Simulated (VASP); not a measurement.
# ScRu3 (Pm-3m) in VASP: notebook

The runs below take ScRu3 through single point, with PBE.

Everything below comes from runs of VASP 6.6.1. Logs are shortened: lines on timing, memory, paths and dates and some standing lists are left out, and cuts for length are marked.

## (1) The cell of the first run

Symmetry: Pm-3m, No. 221, cubic system. Conventional cell: a = 3.974 Å, b = 3.974 Å, c = 3.974 Å, α = 90.00°, β = 90.00°, γ = 90.00°. Ru (site symmetry 4/mmm) has 8 Ru at 2.81 Å and 4 Sc at 2.81 Å within 3.7 Å. Sc (site symmetry m-3m) has 12 Ru at 2.81 Å within 3.7 Å.

## (2) Single point, PBE

Contents of INCAR:

```
SYSTEM = ScRu3
  PREC = Accurate
  ENCUT = 500
  EDIFF = 1E-6
  ISMEAR = 0
  SIGMA = 0.15
  LREAL = .False.
  LASPH = .True.
  NELM = 120
  ALGO = Normal
  ISIF = 2
  LWAVE = .False.
  LCHARG = .False.
  GGA = PE
  NBANDS = 34
  GGA_COMPAT = .False.
```

Contents of KPOINTS:

```
regular mesh
0
Gamma
  5 5 5
  0 0 0
```

Contents of POSCAR:

```
ScRu3
1.0
    3.9743900000      0.0000000000      0.0000000000
    0.0000000000      3.9743900000      0.0000000000
    0.0000000000      0.0000000000      3.9743900000
Ru Sc
3 1
Direct
    0.0000000000      0.5000000000      0.5000000000
    0.5000000000      0.0000000000      0.5000000000
    0.5000000000      0.5000000000      0.0000000000
    0.0000000000      0.0000000000      0.0000000000
```

Potentials or basis: VASP PAW PBE potentials, release 64 (Ru_pv, Sc_sv).

Run with:

```bash
$ cat potpaw_PBE.64/Ru_pv/POTCAR potpaw_PBE.64/Sc_sv/POTCAR > POTCAR
$ mpirun -np 1 vasp_std > vasp.out
```

OUTCAR:

```text
SYSTEM = ScRu3
   PREC = Accurate
   ENCUT = 500
   EDIFF = 1E-6
   ISMEAR = 0
   LREAL = .False.
   LASPH = .True.
   NELM = 120
   ISIF = 2
   GGA = PE

 ion  position               nearest neighbor table
   1  0.000  0.500  0.500-   2 2.81   3 2.81   4 2.81   3 2.81   4 2.81   2 2.81   4 2.81   4 2.81
                             2 2.81   3 2.81   3 2.81   2 2.81
   2  0.500  0.000  0.500-   1 2.81   3 2.81   4 2.81   3 2.81   4 2.81   1 2.81   3 2.81   3 2.81
                             1 2.81   4 2.81   4 2.81   1 2.81
   3  0.500  0.500  0.000-   1 2.81   2 2.81   4 2.81   1 2.81   2 2.81   2 2.81   4 2.81   2 2.81
                             1 2.81   4 2.81   1 2.81   4 2.81
   4  0.000  0.000  0.000-   1 2.81   2 2.81   3 2.81   1 2.81   2 2.81   1 2.81   3 2.81   1 2.81
                             2 2.81   3 2.81   2 2.81   3 2.81

  LATTYP: Found a simple cubic cell.
 ALAT       =     3.9743900000

  Lattice vectors:

 A1 = (   3.9743900000,   0.0000000000,   0.0000000000)
 A2 = (   0.0000000000,   3.9743900000,   0.0000000000)
 A3 = (   0.0000000000,   0.0000000000,   3.9743900000)

Analysis of symmetry for initial positions (statically):
=====================================================================
 Subroutine PRICEL returns:
 Original cell was already a primitive cell.

 Routine SETGRP: Setting up the symmetry group for a
 simple cubic supercell.

 Subroutine GETGRP returns: Found 48 space group operations
 (whereof 48 operations were pure point group operations)
 out of a pool of 48 trial point group operations.

The static configuration has the point symmetry O_h .

Analysis of symmetry for dynamics (positions and initial velocities):
=====================================================================
 Subroutine PRICEL returns:
 Original cell was already a primitive cell.

 Routine SETGRP: Setting up the symmetry group for a
 simple cubic supercell.

 Subroutine GETGRP returns: Found 48 space group operations
 (whereof 48 operations were pure point group operations)
 out of a pool of 48 trial point group operations.

The dynamic configuration has the point symmetry O_h .

 Subroutine INISYM returns: Found 48 space group operations
 (whereof 48 operations are pure point group operations),
 and found     1 'primitive' translations

----------------------------------------------------------------------------------------

                                     Primitive cell

  volume of cell :      62.7786

  direct lattice vectors                    reciprocal lattice vectors
     3.974390000  0.000000000  0.000000000     0.251610939  0.000000000  0.000000000
[... 80 lines left out ...]
   NFREE  =      0    steps in history (QN), initial steepest desc. (CG)
   ISIF   =      2    stress and relaxation
   ISYM   =      2    0-nonsym 1-usesym 2-fastsym
   POTIM  = 0.5000    time-step for ionic-motion
   TEBEG  =    0.0;   TEEND  =   0.0 temperature during run
   PSTRESS=    0.0 pullay stress
   NELECT =      53.0000    total number of electrons
   NUPDOWN=      -1.0000    fix difference up-down
   EMIN   =  10.00;   EMAX   =-10.00  energy-range for DOS
   EFERMI =   0.00;   METHOD = LEGACY
   ISMEAR =     0;   SIGMA  =   0.15  broadening in eV -4-tet -1-fermi 0-gaus
   EFERMI_NEDOS =   21; number of points for ismear=-14 and -15
   IALGO  =     38    algorithm
   IMIX   =      4    mixing-type and parameters
     AMIX     =   0.40;   BMIX     =  1.00
     AMIX_MAG =   1.60;   BMIX_MAG =  1.00
  volume/ion in A,a.u.               =      15.69       105.91
  Fermi-wavevector in a.u.,A,eV,Ry     =   1.547259  2.923895 32.572482  2.394010
  Thomas-Fermi vector in A             =   2.652378
   LORBIT       =      0    0 simple, 1 ext, 2 COOP (PROOUT), +10 PAW based schemes
   GGA     = PE    functional components
   LHFCALC =     F    Hartree Fock is set to
   AEXX    =    0.0000 exact exchange contribution
   IVDW    =     0    specifies the selected vdW correction
   LEPSILON=     F    determine dielectric tensor
   LRPA    =     F    only Hartree local field effects (RPA)
 non-spin polarized calculation
 Gauss-broadening in eV      SIGMA  =   0.15
  energy-cutoff  :      500.00
  volume of cell :       62.78
 maximum number of plane-waves:      1599
 NGX is ok and might be reduce to    30

 number of electron      52.9999987 magnetization

 Free energy of the ion-electron system (eV)
  ---------------------------------------------------
  ext. energy  EPLUGINS =         0.00000000
  ---------------------------------------------------
  free energy    TOTEN  =       -34.00048514 eV

  energy without entropy =      -33.92575782  energy(sigma->0) =      -33.96312148

 E-fermi :   9.2114     XC(G=0): -12.8593

 val. band max:        9.2038274680   @ k =   0.4000   0.4000   0.0000
 cond. band min:       9.2294112645   @ k =   0.4000   0.2000   0.2000
 fundamental gap:      0.0255837965
 Fermi energy:         9.2114312727

 k-point     1 :       0.0000    0.0000    0.0000
  band No.  band energies     occupation
      1     -39.1030      2.00000
      2     -33.2674      2.00000
      3     -33.2674      2.00000
      4     -33.2674      2.00000
      5     -32.9067      2.00000
      6     -32.9067      2.00000
[... 359 lines left out ...]
     33      13.0597      0.00000
     34      13.0597      0.00000

------------------------ aborting loop because EDIFF is reached ----------------------------------------

  FORCE on cell =-STRESS in cart. coord.  units (eV):
  Direction    XX          YY          ZZ          XY          YZ          ZX
  --------------------------------------------------------------------------------------
  -------------------------------------------------------------------------------------
  Total       -2.5948702     -2.5948702     -2.5948702     -0.0000000     -0.0000000      0.0000000
  in kB      -66.2239038    -66.2239038    -66.2239038     -0.0000000     -0.0000000      0.0000000
  external PRESSURE =     -66.2239038 kB  Pullay stress =       0.0000000 kB

 VOLUME and BASIS-vectors are now :
 -----------------------------------------------------------------------------
  energy-cutoff  :      500.00
  volume of cell :       62.78
      direct lattice vectors                 reciprocal lattice vectors
     3.974390000  0.000000000  0.000000000     0.251610939  0.000000000  0.000000000
     0.000000000  3.974390000  0.000000000     0.000000000  0.251610939  0.000000000
     0.000000000  0.000000000  3.974390000     0.000000000  0.000000000  0.251610939

 POSITION                                       TOTAL-FORCE (eV/Angst)
 -----------------------------------------------------------------------------------
      0.00000      1.98720      1.98720         0.000000      0.000000      0.000000
      1.98720      0.00000      1.98720         0.000000      0.000000      0.000000
      1.98720      1.98720      0.00000         0.000000      0.000000      0.000000
      0.00000      0.00000      0.00000         0.000000      0.000000      0.000000
 -----------------------------------------------------------------------------------
    total drift:                                0.000000      0.000000     -0.000000

  FREE ENERGIE OF THE ION-ELECTRON SYSTEM (eV)
  ---------------------------------------------------
  free  energy   TOTEN  =       -34.0004851439 eV

  energy  without entropy=      -33.9257578192  energy(sigma->0) =      -33.96312148
```

OSZICAR:

```text
N       E                     dE             d eps       ncg     rms          rms(c)
DAV:   1     0.672225500155E+03    0.67223E+03   -0.28143E+04   680   0.168E+03
DAV:   2     0.119096645979E+01   -0.67103E+03   -0.65936E+03   680   0.566E+02
DAV:   3    -0.346140980986E+02   -0.35805E+02   -0.33278E+02   956   0.126E+02
DAV:   4    -0.362402704261E+02   -0.16262E+01   -0.16005E+01   976   0.316E+01
DAV:   5    -0.362645151084E+02   -0.24245E-01   -0.24192E-01   928   0.299E+00    0.176E+01
DAV:   6    -0.342669742188E+02    0.19975E+01   -0.63138E+00   816   0.185E+01    0.486E+00
DAV:   7    -0.340557484066E+02    0.21123E+00   -0.14394E+00   994   0.968E+00    0.228E+00
DAV:   8    -0.340067156289E+02    0.49033E-01   -0.26842E-01   958   0.357E+00    0.855E-01
DAV:   9    -0.340007950871E+02    0.59205E-02   -0.19887E-02  1016   0.103E+00    0.205E-01
DAV:  10    -0.340004834437E+02    0.31164E-03   -0.28104E-03  1062   0.439E-01    0.595E-02
DAV:  11    -0.340004902664E+02   -0.68227E-05   -0.77054E-05   916   0.676E-02    0.165E-02
DAV:  12    -0.340004857244E+02    0.45420E-05   -0.10858E-05   990   0.293E-02    0.569E-03
DAV:  13    -0.340004851439E+02    0.58049E-06   -0.47002E-07   428   0.708E-03
   1 F= -.34000485E+02 E0= -.33963121E+02  d E =-.747273E-01
```

stdout:

```text
POSCAR found type information on POSCAR RuSc
 POSCAR found :  2 types and       4 ions
 scaLAPACK will be used
 LDA part: xc-table for (Slater+PW92), standard interpolation
 POSCAR, INCAR and KPOINTS ok, starting setup
 FFT: planning ... GRIDC
 FFT: planning ... GRID_SOFT
 FFT: planning ... GRID
 WAVECAR not read
 entering main loop
```

Run time: 18 s. Hardware: 1 thread of Intel Xeon (Emerald Rapids), shared host; peak memory 0.17 GiB.

Results:

```yaml
Free_energy: -34.0005 eV
Pressure: -6.6 GPa
Band_gap_on_the_k_mesh: zero (an odd number of electrons rules out a gap without spin polarisation)
```

Levels at points of the mesh, in eV from the Fermi level:
| k point | band 23 | band 24 | band 25 | band 26 | band 27 | band 28 | band 29 | band 30 |
| --- | --- | --- | --- | --- | --- | --- | --- | --- |
| (0.00, 0.00, 0.00) | -1.05 | 0.61 | 0.61 | 1.71 | 2.12 | 2.12 | 2.12 | 3.78 |

Caveat: the cell stands under tension.

## (3) Single point, PBE

Contents of INCAR:

```
PREC = Accurate
ENCUT = 500
EDIFF = 1E-6
ISMEAR = -1
SIGMA = 0.1
LREAL = F
LASPH = T
NELM = 120
ALGO = Normal
ISIF = 2
LWAVE = F
LCHARG = F
GGA = PE
NBANDS = 34
GGA_COMPAT = F
```

Contents of KPOINTS:

```
regular mesh
0
Gamma
  5 5 5
```

POSCAR is that of step 2.

Potentials or basis: VASP PAW PBE potentials, release 64 (Ru_pv, Sc_sv).

Run with:

```bash
$ cat potpaw_PBE.64/Ru_pv/POTCAR potpaw_PBE.64/Sc_sv/POTCAR > POTCAR
$ mpirun -np 1 vasp_std > vasp.out
```

It took 24 s on 1 thread of Intel Xeon 8481C, shared host; peak memory 0.17 GiB.

The run converged. Its results:

| Quantity | Value |
| --- | --- |
| Free energy | -34.0683 eV |
| Pressure | -6.4 GPa |
| Band gap on the k mesh | zero (an odd number of electrons rules out a gap without spin polarisation) |

Levels at points of the mesh, in eV from the Fermi level:
| k point | band 22 | band 23 | band 24 | band 25 | band 26 | band 27 | band 28 | band 29 | band 30 | band 31 |
| --- | --- | --- | --- | --- | --- | --- | --- | --- | --- | --- |
| (0.00, 0.00, 0.00) | -1.06 | -1.06 | 0.61 | 0.61 | 1.70 | 2.12 | 2.12 | 2.12 | 3.78 | 3.78 |

Caveat: the cell stands under tension.

The gap in the log of VASP goes by the Fermi energy; the results here count the filled bands.